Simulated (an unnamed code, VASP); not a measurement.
# Si: VASP beside the unnamed code

```
Si
1.0
     5.05942    0.00000    0.00000
     0.00000    5.05942    0.00000
     0.00000    0.00000    3.30215
Si
4
Direct
  0.50000 0.76462 0.50000
  0.76462 0.50000 0.00000
  0.23538 0.50000 0.00000
  0.50000 0.23538 0.50000
```

Alike in both runs: task relaxation of cell and atoms; functional PBE; k mesh 10 × 10 × 14; occupations gaussian, width 0.1 eV; no spin polarisation.

|  | VASP | unnamed code |
| --- | --- | --- |
| version | VASP 6.6.1 | unnamed code |
| potentials or method | VASP PAW PBE potentials, release 64 (Si) | scalar-relativistic, plane waves, PAW |
| plane-wave cutoff (eV) | 600 | 420 |
| valence electrons in the cell | 16 | 16 |

VASP gave:

| Property | Result |
| --- | --- |
| gap on the k mesh at the Fermi level, each at its own relaxed structure (eV) | none |
| relaxed volume (Å³/atom) | 21.27 |
| relaxed length of the cell vector where the two differ most in proportion (Å) | 5.097 |

Problem. Estimate the unnamed code's values.

Solution. gap on the k mesh at the Fermi level, each at its own relaxed structure (eV): none; relaxed volume (Å³/atom): 21.29; relaxed length of the cell vector where the two differ most in proportion (Å): 5.099.

A gap of «none» marks a metal or a gap that the smearing closes.

Cost of the runs:

- unnamed code: 50 s of wall time on 1 thread of an AMD EPYC 7R43 (Zen 3), started by `dft run input.yaml --threads 1 --pin off --max-ram 2560MiB --backend cpu --events-out ev --progress --plain --runs-dir out`.

Each time is that of a single run on a shared host, so it is rough. The unnamed code's time covers its whole relaxation, of 6 steps. The unnamed code was a development build.
